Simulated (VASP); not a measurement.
The system is Gd.

```
CELL_PARAMETERS angstrom
-2.02500 2.02500 2.02500
2.02500 -2.02500 2.02500
2.02500 2.02500 -2.02500
ATOMIC_POSITIONS crystal
Gd 0.00000 0.00000 0.00000
```

This isn't the form of Gd at room conditions, which is hcp.

```yaml
Program: VASP 6.6.1
Task: relaxation of cell and atoms
Functional: LDA
Potentials_or_basis: VASP PAW PBE potentials, release 64 (Gd)
Cutoff: 600 eV
k_mesh: 7 × 7 × 7
Occupations: fermi-dirac, width 0.05 eV
Spin: collinear spin, ferromagnetic start
Starting_moments: "[7.0] μB"
```

At the start: pressure -4.1 GPa; volume 33.22 Å³/atom.

Task: How do energy, volume and symmetry change on relaxing?

Result: Over 3 steps the energy falls by 61.3 meV/atom and the volume is 29.06 Å³/atom (-12.5 %); space group Im-3m (No. 229, to 0.1 Å) before and after; moment 7.45 μB per cell.

The path:
```csv
step,energy change (eV),largest force (eV/Å),pressure (GPa),volume (Å³)
1,0.0000,0.0000,-4.14,33.22
2,-0.0611,0.0000,-0.30,29.26
3,-0.0613,0.0000,0.06,29.06
```

Final structure:
```xyz
1
Lattice="-1.9368 1.9368 1.9368 1.9368 -1.9368 1.9368 1.9368 1.9368 -1.9368" Properties=species:S:1:pos:R:3 pbc="T T T"
Gd    0.0000    0.0000    0.0000
```

Caveat: the PAW data sets were made with another functional, which shifts forces and pressure a little; semilocal functionals describe open f shells poorly, which spoils levels, moments and volumes.

Run time: the LDA cell relaxation behind this took 2.8 min on one MPI rank of Intel Xeon 8481C. Launch command: `mpirun -np 1 vasp_std > vasp.out`. The host was shared, so the time is rough.
